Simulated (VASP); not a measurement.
# Mo4C in VASP: single point with PBEsol

Aim: the single point of Mo4C with PBEsol.

Program: VASP 6.6.1. These are calculated values, not measurements. Logs are shortened: lines on timing, memory, paths and dates and some standing lists are left out, and cuts for length are marked.

## Step 1: The cell of the first run

The cell holds a slab with vacuum, 5 atoms: a = 3.129 Å, b = 3.129 Å, c = 20.043 Å, α = 90.00°, β = 90.00°, γ = 90.00°.

## Step 2: Single point, PBEsol

File INCAR:

```
SYSTEM = Mo4C
ALGO = Normal
DIPOL = 0.5 0.5 0.352
EDIFF = 1E-7
ENCUT = 520
GGA = PS
IDIPOL = 3
ISIF = 2
ISMEAR = 0
LASPH = .TRUE.
LCHARG = .TRUE.
LDIPOL = .TRUE.
LELF = .TRUE.
LREAL = .FALSE.
LVACPOTAV = .TRUE.
LVHAR = .TRUE.
LWAVE = .FALSE.
NBANDS = 38
NELM = 60
PREC = Accurate
SIGMA = 0.1
```

File KPOINTS:

```
k-points
0
G
  9 9 1
  0 0 0
```

File POSCAR:

```
Mo4C
1.0
    3.1294301618      0.0000000000      0.0000000000
    0.0000000000      3.1294301618      0.0000000000
    0.0000000000      0.0000000000     20.0433475010
Mo C
4 1
Direct
    0.5000000000      0.5000000000      0.1995674625
    0.0000000000      0.0000000000      0.2776340170
    0.5000000000      0.5000000000      0.3579998479
    0.0000000000      0.0000000000      0.4262435454
    0.2500000000      0.2500000000      0.4961337901
```

Potentials or basis: VASP PAW PBE potentials, release 64 (Mo_sv, C).

Launch:

```console
> cat potpaw_PBE.64/Mo_sv/POTCAR potpaw_PBE.64/C/POTCAR > POTCAR
> mpirun -np 1 vasp_std > vasp.out
```

OUTCAR:

```text
SYSTEM = Mo4C
   EDIFF = 1E-7
   ENCUT = 520
   GGA = PS
   ISIF = 2
   ISMEAR = 0
   LASPH = .TRUE.
   LREAL = .FALSE.
   NELM = 60
   PREC = Accurate

 ion  position               nearest neighbor table
   1  0.500  0.500  0.200-   2 2.71   2 2.71   2 2.71   2 2.71   3 3.18
   2  0.000  0.000  0.278-   1 2.71   1 2.71   1 2.71   1 2.71   3 2.74   3 2.74   3 2.74   3 2.74
                             4 2.98
   3  0.500  0.500  0.358-   4 2.60   4 2.60   4 2.60   4 2.60   2 2.74   2 2.74   2 2.74   2 2.74
                             1 3.18
   4  0.000  0.000  0.426-   5 1.79   3 2.60   3 2.60   3 2.60   3 2.60   2 2.98
   5  0.250  0.250  0.496-   4 1.79

  LATTYP: Found a simple tetragonal cell.
 ALAT       =     3.1294301618
 C/A-ratio  =     6.4047914364

  Lattice vectors:

 A1 = (   3.1294301618,   0.0000000000,   0.0000000000)
 A2 = (   0.0000000000,   3.1294301618,   0.0000000000)
 A3 = (   0.0000000000,   0.0000000000,  20.0433475010)

Analysis of symmetry for initial positions (statically):
=====================================================================
 Subroutine PRICEL returns:
 Original cell was already a primitive cell.

 Routine SETGRP: Setting up the symmetry group for a
 simple tetragonal supercell.

 Subroutine GETGRP returns: Found  2 space group operations
 (whereof  2 operations were pure point group operations)
 out of a pool of 16 trial point group operations.

The static configuration has the point symmetry C_1h.

Analysis of symmetry for dynamics (positions and initial velocities):
=====================================================================
 Subroutine PRICEL returns:
 Original cell was already a primitive cell.

 Routine SETGRP: Setting up the symmetry group for a
 simple tetragonal supercell.

 Subroutine GETGRP returns: Found  2 space group operations
 (whereof  2 operations were pure point group operations)
 out of a pool of 16 trial point group operations.

The dynamic configuration has the point symmetry C_1h.

 Subroutine INISYM returns: Found  2 space group operations
 (whereof  2 operations are pure point group operations),
 and found     1 'primitive' translations

----------------------------------------------------------------------------------------

                                     Primitive cell

  volume of cell :     196.2912

  direct lattice vectors                    reciprocal lattice vectors
     3.129430162  0.000000000  0.000000000     0.319546994  0.000000000  0.000000000
     0.000000000  3.129430162  0.000000000     0.000000000  0.319546994  0.000000000
     0.000000000  0.000000000 20.043347501     0.000000000  0.000000000  0.049891866

  length of vectors
     3.129430162  3.129430162 20.043347501     0.319546994  0.319546994  0.049891866

  position of ions in fractional coordinates (direct lattice)
     0.500000000  0.500000000  0.199567462
     0.000000000  0.000000000  0.277634017
     0.500000000  0.500000000  0.357999848
     0.000000000  0.000000000  0.426243545
     0.250000000  0.250000000  0.496133790

  ion indices of the primitive-cell ions
   primitive index   ion index
                 1           1
                 2           2
                 3           3
                 4           4
                 5           5

----------------------------------------------------------------------------------------

 KPOINTS: k-points

Automatic generation of k-mesh.
 Grid dimensions read from file:
 generate k-points for:    9    9    1

 Generating k-lattice:

  Cartesian coordinates                     Fractional coordinates (reciprocal lattice)
     0.035505222  0.000000000  0.000000000     0.111111111  0.000000000  0.000000000
     0.000000000  0.035505222  0.000000000     0.000000000  0.111111111  0.000000000
     0.000000000  0.000000000  0.049891866     0.000000000  0.000000000  1.000000000

  Length of vectors
     0.035505222  0.035505222  0.049891866

  Shift w.r.t. Gamma in fractional coordinates (k-lattice)
     0.000000000  0.000000000  0.000000000

 Subroutine IBZKPT returns following result:
 ===========================================

 Found     25 irreducible k-points:

 Following reciprocal coordinates:
            Coordinates               Weight
  0.000000  0.000000  0.000000      1.000000
  0.111111  0.000000  0.000000      4.000000
  0.222222  0.000000  0.000000      4.000000
  0.333333  0.000000  0.000000      4.000000
  0.444444  0.000000  0.000000      4.000000
  0.111111  0.111111  0.000000      2.000000
[... 16 lines left out ...]
 -0.333333  0.444444  0.000000      4.000000
  0.444444  0.444444  0.000000      2.000000
   k-points           NKPTS =     25   k-points in BZ     NKDIM =     25   number of bands    NBANDS=     38
   number of dos      NEDOS =    301   number of ions     NIONS =      5
   total plane-waves  NPLWV =  86400
   dimension x,y,z NGX =    24 NGY =   24 NGZ =  150
   dimension x,y,z NGXF=    48 NGYF=   48 NGZF=  300
   ions per type =               4   1
   NGX,Y,Z   is equivalent  to a cutoff of  12.75, 12.75, 12.44 a.u.
   NGXF,Y,Z  is equivalent  to a cutoff of  25.50, 25.50, 24.88 a.u.
 SYSTEM =  Mo4C
   PREC   = accura    normal or accurate (medium, high low for compatibility)
   ISTART =      0    job   : 0-new  1-cont  2-samecut
   ICHARG =      2    charge: 1-file 2-atom 10-const
   ISPIN  =      1    spin polarized calculation?
   LNONCOLLINEAR =      F non collinear calculations
   LSORBIT =      F    spin-orbit coupling
   LASPH  =      T    aspherical Exc in radial PAW
   ENCUT  =  520.0 eV  38.22 Ry    6.18 a.u.   5.82  5.82 37.27*2*pi/ulx,y,z
   NELM   =     60;   NELMIN=  2; NELMDL= -5     # of ELM steps
   EDIFF  = 0.1E-06   stopping-criterion for ELM
   LREAL  =      F    real-space projection
   EDIFFG = 0.1E-05   stopping-criterion for IOM
   NSW    =      0    number of steps for IOM
   IBRION =     -1    ionic relax: 0-MD 1-quasi-New 2-CG
   NFREE  =      0    steps in history (QN), initial steepest desc. (CG)
   ISIF   =      2    stress and relaxation
   ISYM   =      2    0-nonsym 1-usesym 2-fastsym
   POTIM  = 0.5000    time-step for ionic-motion
   TEBEG  =    0.0;   TEEND  =   0.0 temperature during run
   PSTRESS=    0.0 pullay stress
   NELECT =      60.0000    total number of electrons
   NUPDOWN=      -1.0000    fix difference up-down
   EMIN   =  10.00;   EMAX   =-10.00  energy-range for DOS
   EFERMI =   0.00;   METHOD = LEGACY
   ISMEAR =     0;   SIGMA  =   0.10  broadening in eV -4-tet -1-fermi 0-gaus
   EFERMI_NEDOS =   21; number of points for ismear=-14 and -15
   IALGO  =     38    algorithm
   IMIX   =      4    mixing-type and parameters
     AMIX     =   0.40;   BMIX     =  1.00
     AMIX_MAG =   1.60;   BMIX_MAG =  1.00
  volume/ion in A,a.u.               =      39.26       264.93
  Fermi-wavevector in a.u.,A,eV,Ry     =   1.102787  2.083965 16.546579  1.216139
  Thomas-Fermi vector in A             =   2.239235
   LORBIT       =      0    0 simple, 1 ext, 2 COOP (PROOUT), +10 PAW based schemes
   GGA     = PS    functional components
   LHFCALC =     F    Hartree Fock is set to
   AEXX    =    0.0000 exact exchange contribution
   IVDW    =     0    specifies the selected vdW correction
   LEPSILON=     F    determine dielectric tensor
   LRPA    =     F    only Hartree local field effects (RPA)
 non-spin polarized calculation
 Gauss-broadening in eV      SIGMA  =   0.10
  energy-cutoff  :      520.00
  volume of cell :      196.29
 maximum number of plane-waves:      5322
   NGX = 11   NGY = 11   NGZ = 75

 dipolmoment           0.000000      0.000000     -0.114988 electrons x Angstroem

 number of electron      59.9999998 magnetization

 dipolmoment           0.000000      0.000000      0.127613 electrons x Angstroem

 Free energy of the ion-electron system (eV)
  ---------------------------------------------------
  ext. energy  EPLUGINS =         0.00000000
  ---------------------------------------------------
  free energy    TOTEN  =       -49.35573954 eV

  energy without entropy =      -49.32474879  energy(sigma->0) =      -49.34024417

 E-fermi :   0.8768     XC(G=0):  -5.8022

 val. band max:        0.8615014775   @ k =   0.0000   0.0000   0.0000
 cond. band min:       0.8912096265   @ k =  -0.1111   0.1111   0.0000
 fundamental gap:      0.0297081489
 Fermi energy:         0.8767860210

 k-point     1 :       0.0000    0.0000    0.0000
  band No.  band energies     occupation
      1     -60.1501      2.00000
      2     -59.9448      2.00000
      3     -59.7039      2.00000
      4     -59.5110      2.00000
      5     -34.4977      2.00000
      6     -34.4274      2.00000
[... 30 lines left out ...]
     37       3.3580      0.00000
     38       3.5113      0.00000

 k-point     2 :       0.1111    0.0000    0.0000
  band No.  band energies     occupation
      1     -60.1358      2.00000
      2     -59.9392      2.00000
      3     -59.7077      2.00000
      4     -59.5170      2.00000
      5     -34.5473      2.00000
      6     -34.4708      2.00000
[... 30 lines left out ...]
     37       2.9630      0.00000
     38       3.3470      0.00000

 k-point     3 :       0.2222    0.0000    0.0000
  band No.  band energies     occupation
      1     -60.0962      2.00000
      2     -59.9261      2.00000
      3     -59.7187      2.00000
      4     -59.5331      2.00000
      5     -34.6701      2.00000
      6     -34.5790      2.00000
[... 30 lines left out ...]
     37       2.8739      0.00000
     38       3.3122      0.00000

 k-point     4 :       0.3333    0.0000    0.0000
  band No.  band energies     occupation
      1     -60.0415      2.00000
      2     -59.9161      2.00000
      3     -59.7344      2.00000
      4     -59.5531      2.00000
      5     -34.7832      2.00000
      6     -34.6985      2.00000
[... 30 lines left out ...]
     37       3.1733      0.00000
     38       3.6261      0.00000
[... 703 lines left out ...]
      4     -59.5510      2.00000
      5     -34.8158      2.00000
      6     -34.7430      2.00000
[... 30 lines left out ...]
     37       3.5331      0.00000
     38       3.9054      0.00000

 k-point    23 :      -0.3333    0.4444    0.0000
  band No.  band energies     occupation
      1     -59.9653      2.00000
      2     -59.9073      2.00000
      3     -59.7318      2.00000
      4     -59.5509      2.00000
      5     -34.8437      2.00000
      6     -34.7183      2.00000
[... 30 lines left out ...]
     37       3.5478      0.00000
     38       3.9344      0.00000

 k-point    24 :       0.4444    0.4444    0.0000
  band No.  band energies     occupation
      1     -59.9574      2.00000
      2     -59.9034      2.00000
      3     -59.7275      2.00000
      4     -59.5462      2.00000
      5     -34.8793      2.00000
      6     -34.8165      2.00000
[... 30 lines left out ...]
     37       3.5154      0.00000
     38       3.6664      0.00000

 [... further k-points ...]

------------------------ aborting loop because EDIFF is reached ----------------------------------------

  FORCE on cell =-STRESS in cart. coord.  units (eV):
  Direction    XX          YY          ZZ          XY          YZ          ZX
  --------------------------------------------------------------------------------------
  -------------------------------------------------------------------------------------
  Total       -2.9912729     -2.9912729     -0.5512416      1.7862309      2.1228758      2.1228772
  in kB      -24.4155123    -24.4155123     -4.4993704     14.5796602     17.3274395     17.3274507
  external PRESSURE =     -17.7767984 kB  Pullay stress =       0.0000000 kB

 VOLUME and BASIS-vectors are now :
 -----------------------------------------------------------------------------
  energy-cutoff  :      520.00
  volume of cell :      196.29
      direct lattice vectors                 reciprocal lattice vectors
     3.129430162  0.000000000  0.000000000     0.319546994  0.000000000  0.000000000
     0.000000000  3.129430162  0.000000000     0.000000000  0.319546994  0.000000000
     0.000000000  0.000000000 20.043347501     0.000000000  0.000000000  0.049891866

 POSITION                                       TOTAL-FORCE (eV/Angst)
 -----------------------------------------------------------------------------------
      1.56472      1.56472      4.00000        -0.036588     -0.036588      1.954239
      0.00000      0.00000      5.56472         0.188535      0.188535     -1.879122
      1.56472      1.56472      7.17552        -0.444383     -0.444383     -1.953105
      0.00000      0.00000      8.54335        -1.071287     -1.071287      1.820426
      0.78236      0.78236      9.94418         1.363723      1.363723      0.057561
 -----------------------------------------------------------------------------------
    total drift:                               -0.000027     -0.000027      0.000192

  FREE ENERGIE OF THE ION-ELECTRON SYSTEM (eV)
  ---------------------------------------------------
  free  energy   TOTEN  =       -49.3557395414 eV

  energy  without entropy=      -49.3247487945  energy(sigma->0) =      -49.34024417

 vacuum level on the upper side and lower side of the slab         7.198         4.839
```

Wall time 9 min (1 thread of Intel Xeon Platinum 8175M at 2.50GHz (Skylake/Cascade Lake), shared host); peak memory 0.36 GiB.

What came out:

| Item | Value |
| --- | --- |
| Free energy | -49.3557 eV |
| Largest force | 2.368 eV/Å |
| Band gap on the k mesh | zero (bands 30 and 31 overlap by 0.56 eV) |

Forces in eV/Å, atoms in the order of the input:
```
Mo  -0.037 -0.037  1.954
Mo   0.189  0.189 -1.879
Mo  -0.444 -0.444 -1.953
Mo  -1.071 -1.071  1.820
C    1.364  1.364  0.058
```

Caveat: the PAW data sets were made with another functional, which shifts forces and pressure a little.

The gap in the log of VASP goes by the Fermi energy; the results here count the filled bands.